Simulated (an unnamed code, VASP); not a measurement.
**C: VASP beside the unnamed code**

```
C
1.0
     0.01985    1.77003    1.77003
     1.77003    0.01985    1.77003
     1.77003    1.77003    0.01985
C
2
Direct
  0.00019 0.00019 0.00019
  0.24981 0.24981 0.24981
```

Alike in both runs: task single point; functional PBEsol; k mesh 9 × 9 × 9; no spin polarisation.

|  | VASP | unnamed code |
| --- | --- | --- |
| version | VASP 6.6.1 | unnamed code |
| potentials or method | VASP PAW PBE potentials, release 64 (C) | scalar-relativistic, plane waves, PAW |
| plane-wave cutoff (eV) | 600 | 600 |
| occupations | gaussian, width 0.01 eV | fixed |
| valence electrons in the cell | 8 | 8 |

The unnamed code gave:

* gap on the k mesh at the Fermi level (eV): 4.10
* least direct gap on the mesh (eV): 5.29

Q: Which values does VASP return?

A: gap on the k mesh at the Fermi level (eV): 4.09; least direct gap on the mesh (eV): 5.29.

VASP's potentials were made for PBE, not for PBEsol, and the unnamed code warns of the same on its side.

Time and hardware:

- unnamed code: 0.34 s of wall time on 4 threads of an Intel Xeon 6975P-C (Granite Rapids), started by `dft run input.yaml --threads 4 --pin off --max-ram 10240MiB --backend cpu --events-out ev --progress --plain --runs-dir out`.

Each run was timed once on a host shared with other jobs, which can slow it. A run may also have computed things that aren't shown. The unnamed code was a development build.
